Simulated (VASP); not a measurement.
## LiNbO3: single point with LDA

LiNbO3:

```
Li Nb O
1.0
     2.56203    1.47919    4.51843
    -2.56203    1.47919    4.51843
     0.00000   -2.95838    4.51843
Li Nb O
2 2 6
Direct
  0.23036 0.26964 0.17117
  0.73036 0.76964 0.67117
  0.00000 0.00000 0.00000
  0.50000 0.50000 0.50000
  0.12543 0.37457 0.75000
  0.75000 0.12543 0.37457
  0.37457 0.75000 0.12543
  0.87457 0.62543 0.25000
  0.25000 0.87457 0.62543
  0.62543 0.25000 0.87457
```

This cell differs from its parent crystal: all Li atoms moved +0.438 Å, as atom 1 towards its neighbour atom 5 (O) at 2.775 Å.

- Program: VASP 6.6.1
- Task: single point
- Functional: LDA
- Potentials or basis: VASP PAW LDA potentials, release 64 (Li_sv, Nb_sv, O)
- Cutoff: 520 eV
- k mesh: 6 × 6 × 6
- Occupations: gaussian, width 0.05 eV
- Spin: no spin polarisation
- Dipole correction: no
- Further INCAR settings: ALGO = Normal; EDIFF = 1e-07; NBANDS = 45

* Largest force: 1.639 eV/Å
* Band gap on the k mesh: 2.55 eV (least direct gap 2.66 eV)

Forces on the atoms (eV/Å):
```
Li   0.166 -0.800 -0.088
Li   0.727 -1.459 -0.180
Nb   0.070  0.594 -0.396
Nb  -0.401  0.399 -0.401
O   -0.082 -0.161  0.322
O   -0.280  0.894  0.263
O   -0.190  0.205 -0.014
O   -0.158 -0.181  0.335
O    0.191  0.154  0.123
O   -0.043  0.353  0.035
```

Levels at points of the mesh, in eV from the valence-band top:
```
           k point  band 32  band 33  band 34  band 35  band 36  band 37
(0.00, 0.00, 0.00)    -0.26    -0.20    -0.05     2.61     2.63     2.80
(0.50, 0.00, 0.00)    -0.35    -0.24    -0.19     4.24     4.25     4.29
(0.00, 0.50, 0.00)    -0.33    -0.24    -0.22     4.27     4.27     4.30
(0.00, 0.00, 0.50)    -0.37    -0.21    -0.20     4.22     4.23     4.29
(0.50, 0.50, 0.00)    -0.45    -0.32    -0.23     2.58     3.65     4.08
(0.50, 0.00, 0.50)    -0.51    -0.46    -0.21     2.55     3.66     4.08
(0.00, 0.50, 0.50)    -0.44    -0.39    -0.23     2.57     3.67     4.08
(0.50, 0.50, 0.50)    -0.39    -0.31    -0.29     4.28     4.28     4.60
```

Wall time 4.4 min on 1 thread of Intel(R) Xeon(R) 6975P-C (Granite Rapids) (shared host), peak memory 0.48 GiB.

Caveat: the cell differs from its parent crystal (all Li atoms moved +0.438 Å, as atom 1 towards its neighbour atom 5 (O) at 2.775 Å); forces of over 1 eV/Å act on the atoms, so gaps and moduli don't describe the material at rest. A k mesh can miss the band edges.
